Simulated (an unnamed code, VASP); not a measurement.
## TaN in VASP and in the unnamed code

Contents of INCAR:

```
PREC = Accurate
ENCUT = 700
EDIFF = 1E-6
ISMEAR = 0
SIGMA = 0.15
LREAL = F
LASPH = T
NELM = 120
ALGO = Normal
ISIF = 2
LWAVE = F
LCHARG = F
GGA = PE
NBANDS = 16
GGA_COMPAT = F
```

File KPOINTS:

```
Automatic mesh
0
Gamma
  20 20 20
```

Contents of POSCAR:

```
TaN
1.0
    0.1360959164      2.2782142223      2.2782142223
    2.2782142223      0.1360959164      2.2782142223
    2.2782142223      2.2782142223      0.1360959164
Ta N
1 1
Direct
    0.5000000000      0.5000000000      0.5000000000
    0.0000000000      0.0000000000      0.0000000000
```

Input for the unnamed code:

```yaml
crystal:
  lattice:
    - [0.1360959164, 2.2782142223, 2.2782142223]
    - [2.2782142223, 0.1360959164, 2.2782142223]
    - [2.2782142223, 2.2782142223, 0.1360959164]
  atoms:
    - { symbol: Ta, position: [0.5, 0.5, 0.5] }
    - { symbol: "N", position: [0.0, 0.0, 0.0] }
basis:
  ecutwfc: 520.0
kpoints:
  mp_grid: { grid: [20, 20, 20] }
hamiltonian:
  xc: pbe
  pseudopotentials: { kind: paw, paw: { folder: soft_1 } }
scf:
  occupations: { method: gaussian, width: 0.15 }
output:
  forces: true
  stress: true
  eigenvalues: true
  write_density: true
  write_potential: true
  elf: true
  volumetric_format: npy
```

Alike in both runs: task single point; functional PBE; k mesh 20 × 20 × 20; occupations gaussian, width 0.15 eV; no spin polarisation.

```csv
,VASP,unnamed code
version,VASP 6.6.1,unnamed code
potentials or method,"VASP PAW PBE potentials, release 64 (Ta_sv_GW, N)","scalar-relativistic, plane waves, PAW"
plane-wave cutoff (eV),700,520
valence electrons in the cell,18,18
```

```tsv
	VASP	unnamed code	unnamed code less VASP
gap on the k mesh at the Fermi level (eV)	none	none	-
pressure (GPa)	0.6	0.5	-0.12
traceless stress, the component that is largest in VASP (GPa)	-3.06	-3.10	-0.040
```

A gap of «none» marks a metal or a gap that the smearing closes.

Spin-orbit coupling is off throughout.

How long it took:

- unnamed code: 50 s of wall time on 1 thread of an Arm Neoverse N1, started by `dft run input.yaml --threads 1 --pin off --max-ram 2048MiB --backend cpu --events-out ev --progress --plain --runs-dir out`.

Each run was timed once on a shared host, so it is rough. A run may also have computed things that aren't shown. The unnamed code was a development build.
